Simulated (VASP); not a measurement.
**Mo: single point with LDA**

Crystal: Mo.

```
Mo
1.0
    -1.44532    1.44532    1.63384
     1.44532   -1.44532    1.63384
     1.44532    1.44532   -1.63384
Mo
1
Direct
  0.00000 0.00000 0.00000
```

This cell differs from its parent crystal: strain -0.080 along x and y, +0.040 along z.

```yaml
Program: VASP 6.6.1
Task: single point
Functional: LDA
Potentials_or_basis: VASP PAW LDA potentials, release 64 (Mo_sv)
Cutoff: 500 eV
k_mesh: 22 × 22 × 22
Occupations: gaussian, width 0.15 eV
Spin: no spin polarisation
Dipole_correction: no
Further_INCAR_settings: ALGO = Normal; EDIFF = 1e-06; NBANDS = 13
```

```yaml
Pressure: 38.5 GPa
Band_gap_on_the_k_mesh: zero (bands 7 and 8 overlap by 5.81 eV)
```

Stress tensor (GPa, compression positive):
```
51.44  0.00  0.00
 0.00 51.44  0.00
 0.00  0.00 12.57
```

Levels at points of the mesh, in eV from the Fermi level:
```tsv
k point	band 3	band 4	band 5	band 6	band 7	band 8	band 9	band 10	band 11	band 12
(0.00, 0.00, 0.00)	-34.02	-34.02	-7.59	-1.99	-1.99	-0.48	0.70	2.67	13.58	16.02
(0.50, 0.00, 0.00)	-34.59	-34.05	-6.08	-3.43	0.59	2.03	3.20	5.52	12.30	13.53
(0.50, 0.50, 0.00)	-34.81	-34.24	-6.39	-5.09	3.13	3.35	3.55	6.00	12.31	14.86
(0.50, 0.50, 0.50)	-35.27	-35.27	-6.73	-6.37	4.55	5.07	5.07	8.17	11.28	11.28
```

Wall time 2.2 min on 1 thread of Intel Xeon 8481C, on a shared host, peak memory 0.23 GiB.

Caveat: the cell differs from its parent crystal (strain -0.080 along x and y, +0.040 along z); the stress differs along the axes, from 13 to 51 GPa.
